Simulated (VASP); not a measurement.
# CuI (F-43m) in VASP: further runs

Runs on CuI. Level: PBE. Tasks: relaxation of cell and atoms.

Program: VASP 6.6.1. These are calculated values, not measurements. Logs are shortened: lines on timing, memory, paths and dates and some standing lists are left out, and cuts for length are marked.

### 1 The cell of the first run

Symmetry: F-43m, No. 216, cubic system. Conventional cell: a = 6.063 Å, b = 6.063 Å, c = 6.063 Å, α = 90.00°, β = 90.00°, γ = 90.00°. Cu (site symmetry -43m) has 4 I at 2.63 Å within 3.5 Å. I (site symmetry -43m) has 4 Cu at 2.63 Å within 3.5 Å.

### 2 Relaxation of cell and atoms, PBE

File INCAR:

```
PREC = Accurate
ENCUT = 600
EDIFF = 1E-7
ISMEAR = 0
SIGMA = 0.01
LREAL = F
LASPH = T
NELM = 120
ALGO = Normal
ISIF = 3
LWAVE = F
LCHARG = F
GGA = PE
IBRION = 2
NSW = 80
EDIFFG = -0.05
GGA_COMPAT = F
NELMIN = 4
```

File KPOINTS:

```
Automatic mesh
0
Gamma
  6 6 6
```

File POSCAR:

```
CuI
1.0
    0.0000000000      3.0315000000      3.0315000000
    3.0315000000      0.0000000000      3.0315000000
    3.0315000000      3.0315000000      0.0000000000
Cu I
1 1
Direct
    0.2500000000      0.2500000000      0.2500000000
    0.0000000000      0.0000000000      0.0000000000
```

Potentials or basis: VASP PAW PBE potentials, release 64 (Cu, I).

Run with:

```
> cat potpaw_PBE.64/Cu/POTCAR potpaw_PBE.64/I/POTCAR > POTCAR
> mpirun -np 1 vasp_std > vasp.out
```

OUTCAR:

```text
PREC = Accurate
   ENCUT = 600
   EDIFF = 1E-7
   ISMEAR = 0
   LREAL = F
   LASPH = T
   NELM = 120
   ISIF = 3
   GGA = PE
   IBRION = 2
   NSW = 80
   EDIFFG = -0.05
   NELMIN = 4

 ion  position               nearest neighbor table
   1  0.250  0.250  0.250-   2 2.63   2 2.63   2 2.63   2 2.63
   2  0.000  0.000  0.000-   1 2.63   1 2.63   1 2.63   1 2.63

  LATTYP: Found a face centered cubic cell.
 ALAT       =     6.0630000000

  Lattice vectors:

 A1 = (   0.0000000000,   3.0315000000,   3.0315000000)
 A2 = (   3.0315000000,   0.0000000000,   3.0315000000)
 A3 = (   3.0315000000,   3.0315000000,   0.0000000000)

Analysis of symmetry for initial positions (statically):
=====================================================================
 Subroutine PRICEL returns:
 Original cell was already a primitive cell.

 Routine SETGRP: Setting up the symmetry group for a
 face centered cubic supercell.

 Subroutine GETGRP returns: Found 24 space group operations
 (whereof 24 operations were pure point group operations)
 out of a pool of 48 trial point group operations.

The static configuration has the point symmetry T_d .

Analysis of symmetry for dynamics (positions and initial velocities):
=====================================================================
 Subroutine PRICEL returns:
 Original cell was already a primitive cell.

 Routine SETGRP: Setting up the symmetry group for a
 face centered cubic supercell.

 Subroutine GETGRP returns: Found 24 space group operations
 (whereof 24 operations were pure point group operations)
 out of a pool of 48 trial point group operations.

The dynamic configuration has the point symmetry T_d .

 Subroutine INISYM returns: Found 24 space group operations
 (whereof 24 operations are pure point group operations),
 and found     1 'primitive' translations

----------------------------------------------------------------------------------------

                                     Primitive cell

  volume of cell :      55.7189

  direct lattice vectors                    reciprocal lattice vectors
     0.000000000  3.031500000  3.031500000    -0.164934851  0.164934851  0.164934851
     3.031500000  0.000000000  3.031500000     0.164934851 -0.164934851  0.164934851
     3.031500000  3.031500000  0.000000000     0.164934851  0.164934851 -0.164934851

  length of vectors
     4.287188414  4.287188414  4.287188414     0.285675541  0.285675541  0.285675541

  position of ions in fractional coordinates (direct lattice)
     0.250000000  0.250000000  0.250000000
     0.000000000  0.000000000  0.000000000

  ion indices of the primitive-cell ions
   primitive index   ion index
                 1           1
                 2           2

----------------------------------------------------------------------------------------

 KPOINTS: Automatic mesh

Automatic generation of k-mesh.
 Grid dimensions read from file:
 generate k-points for:    6    6    6

 Generating k-lattice:

  Cartesian coordinates                     Fractional coordinates (reciprocal lattice)
    -0.027489142  0.027489142  0.027489142     0.166666667  0.000000000  0.000000000
     0.027489142 -0.027489142  0.027489142     0.000000000  0.166666667  0.000000000
     0.027489142  0.027489142 -0.027489142     0.000000000  0.000000000  0.166666667

  Length of vectors
     0.047612590  0.047612590  0.047612590

  Shift w.r.t. Gamma in fractional coordinates (k-lattice)
     0.000000000  0.000000000  0.000000000

 Subroutine IBZKPT returns following result:
 ===========================================

 Found     16 irreducible k-points:

[... 47 lines left out ...]
   NELECT =      18.0000    total number of electrons
   NUPDOWN=      -1.0000    fix difference up-down
   EMIN   =  10.00;   EMAX   =-10.00  energy-range for DOS
   EFERMI =   0.00;   METHOD = LEGACY
   ISMEAR =     0;   SIGMA  =   0.01  broadening in eV -4-tet -1-fermi 0-gaus
   EFERMI_NEDOS =   21; number of points for ismear=-14 and -15
   IALGO  =     38    algorithm
   IMIX   =      4    mixing-type and parameters
     AMIX     =   0.40;   BMIX     =  1.00
     AMIX_MAG =   1.60;   BMIX_MAG =  1.00
  volume/ion in A,a.u.               =      27.86       188.00
  Fermi-wavevector in a.u.,A,eV,Ry     =   1.123306  2.122741 17.168055  1.261816
  Thomas-Fermi vector in A             =   2.259971
   LORBIT       =      0    0 simple, 1 ext, 2 COOP (PROOUT), +10 PAW based schemes
   GGA     = PE    functional components
   LHFCALC =     F    Hartree Fock is set to
   AEXX    =    0.0000 exact exchange contribution
   IVDW    =     0    specifies the selected vdW correction
   LEPSILON=     F    determine dielectric tensor
   LRPA    =     F    only Hartree local field effects (RPA)
 conjugate gradient relaxation of ions
 non-spin polarized calculation
 Gauss-broadening in eV      SIGMA  =   0.01
  energy-cutoff  :      600.00
  volume of cell :       55.72
 maximum number of plane-waves:      1874
 NGX is ok and might be reduce to    36

--------------------------------------- Ionic step        1  -------------------------------------------

 number of electron      18.0000006 magnetization

 Free energy of the ion-electron system (eV)
  ---------------------------------------------------
  ext. energy  EPLUGINS =         0.00000000
  ---------------------------------------------------
  free energy    TOTEN  =        -5.55972593 eV

  energy without entropy =       -5.55972593  energy(sigma->0) =       -5.55972593

------------------------ aborting loop because EDIFF is reached ----------------------------------------

  FORCE on cell =-STRESS in cart. coord.  units (eV):
  Direction    XX          YY          ZZ          XY          YZ          ZX
  --------------------------------------------------------------------------------------
  -------------------------------------------------------------------------------------
  Total        0.1298325      0.1298325      0.1298325     -0.0000000     -0.0000000     -0.0000000
  in kB        3.7332858      3.7332858      3.7332858     -0.0000000     -0.0000000     -0.0000000
  external PRESSURE =       3.7332858 kB  Pullay stress =       0.0000000 kB

 VOLUME and BASIS-vectors are now :
 -----------------------------------------------------------------------------
  energy-cutoff  :      600.00
  volume of cell :       55.72
      direct lattice vectors                 reciprocal lattice vectors
     0.000000000  3.031500000  3.031500000    -0.164934851  0.164934851  0.164934851
     3.031500000  0.000000000  3.031500000     0.164934851 -0.164934851  0.164934851
     3.031500000  3.031500000  0.000000000     0.164934851  0.164934851 -0.164934851

 POSITION                                       TOTAL-FORCE (eV/Angst)
 -----------------------------------------------------------------------------------
      1.51575      1.51575      1.51575        -0.000000     -0.000000     -0.000000
      0.00000      0.00000      0.00000         0.000000      0.000000      0.000000
 -----------------------------------------------------------------------------------
    total drift:                                0.000000      0.000000      0.000000

  FREE ENERGIE OF THE ION-ELECTRON SYSTEM (eV)
  ---------------------------------------------------
  free  energy   TOTEN  =        -5.5597259264 eV

  energy  without entropy=       -5.5597259264  energy(sigma->0) =       -5.55972593

--------------------------------------- Ionic step        2  -------------------------------------------

 number of electron      18.0000009 magnetization

 Free energy of the ion-electron system (eV)
  ---------------------------------------------------
  ext. energy  EPLUGINS =         0.00000000
  ---------------------------------------------------
  free energy    TOTEN  =        -5.56036689 eV

  energy without entropy =       -5.56036689  energy(sigma->0) =       -5.56036689

 E-fermi :   4.3958     XC(G=0):  -8.8927

 val. band max:        4.3311934927   @ k =   0.0000   0.0000   0.0000
 cond. band min:       5.4495338780   @ k =   0.0000   0.0000   0.0000
 fundamental gap:      1.1183403853
 Fermi energy:         4.3957552107

 k-point     1 :       0.0000    0.0000    0.0000
  band No.  band energies     occupation
      1      -9.6299      2.00000
      2       0.7342      2.00000
      3       0.7342      2.00000
      4       0.7342      2.00000
      5       2.5182      2.00000
      6       2.5182      2.00000
      7       4.3312      2.00000
      8       4.3312      2.00000
      9       4.3312      2.00000
     10       5.4495      0.00000
     11       9.2118      0.00000
     12       9.2118      0.00000
     13       9.2118      0.00000
[... 226 lines left out ...]
  band No.  band energies     occupation
      1      -8.9068      2.00000
      2      -0.8989      2.00000
      3       0.1037      2.00000
      4       0.5536      2.00000
      5       2.4734      2.00000
      6       2.4805      2.00000
      7       2.5989      2.00000
      8       2.7841      2.00000
      9       3.0614      2.00000
     10       8.2003      0.00000
     11       8.2258      0.00000
     12      11.4030      0.00000
     13      11.4538      0.00000

------------------------ aborting loop because EDIFF is reached ----------------------------------------

  FORCE on cell =-STRESS in cart. coord.  units (eV):
  Direction    XX          YY          ZZ          XY          YZ          ZX
  --------------------------------------------------------------------------------------
  -------------------------------------------------------------------------------------
  Total        0.0055712      0.0055712      0.0055712     -0.0000000     -0.0000000      0.0000000
  in kB        0.1587031      0.1587031      0.1587031     -0.0000000     -0.0000000      0.0000000
  external PRESSURE =       0.1587031 kB  Pullay stress =       0.0000000 kB

 VOLUME and BASIS-vectors are now :
 -----------------------------------------------------------------------------
  energy-cutoff  :      600.00
  volume of cell :       56.24
      direct lattice vectors                 reciprocal lattice vectors
    -0.000000000  3.040993845  3.040993845    -0.164419932  0.164419932  0.164419932
     3.040993845 -0.000000000  3.040993845     0.164419932 -0.164419932  0.164419932
     3.040993845  3.040993845 -0.000000000     0.164419932  0.164419932 -0.164419932

 POSITION                                       TOTAL-FORCE (eV/Angst)
 -----------------------------------------------------------------------------------
      1.52050      1.52050      1.52050         0.000000      0.000000      0.000000
     -0.00000      3.04099      3.04099        -0.000000     -0.000000     -0.000000
 -----------------------------------------------------------------------------------
    total drift:                                0.000000      0.000000      0.000000

  FREE ENERGIE OF THE ION-ELECTRON SYSTEM (eV)
  ---------------------------------------------------
  free  energy   TOTEN  =        -5.5603668851 eV

  energy  without entropy=       -5.5603668851  energy(sigma->0) =       -5.56036689

 reached required accuracy - stopping structural energy minimisation
```

It took 37 s on 1 thread of Intel Xeon (Emerald Rapids), shared host; peak memory 0.21 GiB.

What came out:

```
Free energy                           : -5.5604 eV
Relaxed volume                        : 28.12 Å³/atom
Relaxed cell                          : a = 4.301 Å, b = 4.301 Å, c = 4.301 Å, α = 60.00°, β = 60.00°, γ = 60.00°
Space group after relaxing (to 0.1 Å) : F-43m (No. 216)
Energy gained by relaxing             : 0.3 meV/atom
Ionic steps                           : 2
Pressure after relaxing               : 0.0 GPa
Band gap on the k mesh                : 1.12 eV
```

Step by step:
```
step  energy change (eV)  largest force (eV/Å)  pressure (GPa)  volume (Å³)
   1              0.0000                0.0000            0.37        55.72
   2             -0.0006                0.0000            0.02        56.24
```

Final structure:
```yaml
crystal:
  lattice:
    - [0.00000, 3.04099, 3.04099]
    - [3.04099, 0.00000, 3.04099]
    - [3.04099, 3.04099, 0.00000]
  atoms:
    - { symbol: Cu, position: [0.25000, 0.25000, 0.25000] }
    - { symbol: I, position: [0.00000, 0.00000, 0.00000] }
```

Levels at points of the mesh, in eV from the valence-band top:
| k point | band 5 | band 6 | band 7 | band 8 | band 9 | band 10 | band 11 | band 12 | band 13 |
| --- | --- | --- | --- | --- | --- | --- | --- | --- | --- |
| (0.00, 0.00, 0.00) | -1.81 | -1.81 | 0.00 | 0.00 | 0.00 | 1.12 | 4.88 | 4.88 | 4.88 |
| (0.50, 0.00, 0.00) | -1.79 | -1.79 | -1.74 | -0.69 | -0.69 | 2.15 | 5.41 | 5.41 | 7.39 |
| (0.50, 0.50, 0.00) | -1.84 | -1.76 | -1.73 | -1.46 | -1.46 | 2.74 | 2.91 | 9.13 | 9.71 |

Caveat: spin-orbit coupling is left out, which moves the levels of the heavy elements. Zero-point motion and thermal expansion aren't in these numbers.

### 3 Relaxation of cell and atoms, PBE, target pressure 10 GPa, at which the enthalpy is minimised

File INCAR:

```
PREC     = Accurate       # precision mode
ENCUT    = 600            # plane-wave cutoff, eV
EDIFF    = 1E-7           # SCF threshold, eV
ISMEAR   = 0              # smearing method
SIGMA    = 0.01           # smearing width, eV
LREAL    = False          # projectors in reciprocal space
LASPH    = True           # aspherical terms in the spheres
NELM     = 120            # most SCF steps
ALGO     = Normal         # electronic algorithm
ISIF     = 3              # what is computed and relaxed
LWAVE    = False          # write WAVECAR
LCHARG   = False          # write CHGCAR
GGA      = PE             # functional
IBRION   = 2              # ionic algorithm
NSW      = 80             # ionic steps
EDIFFG   = -0.05          # ionic threshold
PSTRESS  = 100.0        
GGA_COMPAT= False        
NELMIN   = 4
```

KPOINTS is that of step 2.

POSCAR is that of step 2.

Potentials or basis: VASP PAW PBE potentials, release 64 (Cu, I).

Run with:

```
> cat potpaw_PBE.64/Cu/POTCAR potpaw_PBE.64/I/POTCAR > POTCAR
> mpirun -np 1 vasp_std > vasp.out
```

It took 99 s on 1 thread of Intel Xeon (Emerald Rapids), shared host; peak memory 0.22 GiB.

The run converged. Its results:

```yaml
Free_energy: -5.3376 eV
Relaxed_volume: 23.84 Å³/atom
Relaxed_cell: a = 4.070 Å, b = 4.070 Å, c = 4.070 Å, α = 60.00°, β = 60.00°, γ = 60.00°
Space_group_after_relaxing_to_0.1_Å: F-43m (No. 216)
Energy_change_on_relaxing_the_run_minimises_the_enthalpy: +111.1 meV/atom
Ionic_steps: 3
Pressure_after_relaxing: 9.9 GPa
Band_gap_on_the_k_mesh: 1.61 eV
```

The path:
| step | energy change (eV) | largest force (eV/Å) | pressure (GPa) | volume (Å³) |
| --- | --- | --- | --- | --- |
| 1 | 0.0000 | 0.0000 | 0.37 | 55.72 |
| 2 | 0.6223 | 0.0000 | 20.14 | 43.28 |
| 3 | 0.2222 | 0.0000 | 9.88 | 47.68 |

Final structure:
```cif
data_structure
_symmetry_space_group_name_H-M 'P 1'
_symmetry_Int_Tables_number 1
_cell_length_a 4.0703
_cell_length_b 4.0703
_cell_length_c 4.0703
_cell_angle_alpha 60.000
_cell_angle_beta 60.000
_cell_angle_gamma 60.000
_cell_volume 47.68
loop_
_atom_site_label
_atom_site_type_symbol
_atom_site_fract_x
_atom_site_fract_y
_atom_site_fract_z
_atom_site_occupancy
Cu1 Cu 0.25000 0.25000 0.25000 1
I1 I 0.00000 0.00000 0.00000 1
```

Levels at points of the mesh, in eV from the valence-band top:
```tsv
k point	band 7	band 8	band 9	band 10	band 11	band 12
(0.00, 0.00, 0.00)	0.00	0.00	0.00	1.61	4.68	4.68
(0.50, 0.00, 0.00)	-2.50	-0.99	-0.99	2.28	5.27	5.27
(0.50, 0.50, 0.00)	-2.49	-2.12	-2.12	2.37	2.76	10.37
```

Caveat: the cell is relaxed towards a set pressure, so the run minimises the enthalpy, not the energy; spin-orbit coupling is left out, which moves the levels of the heavy elements.
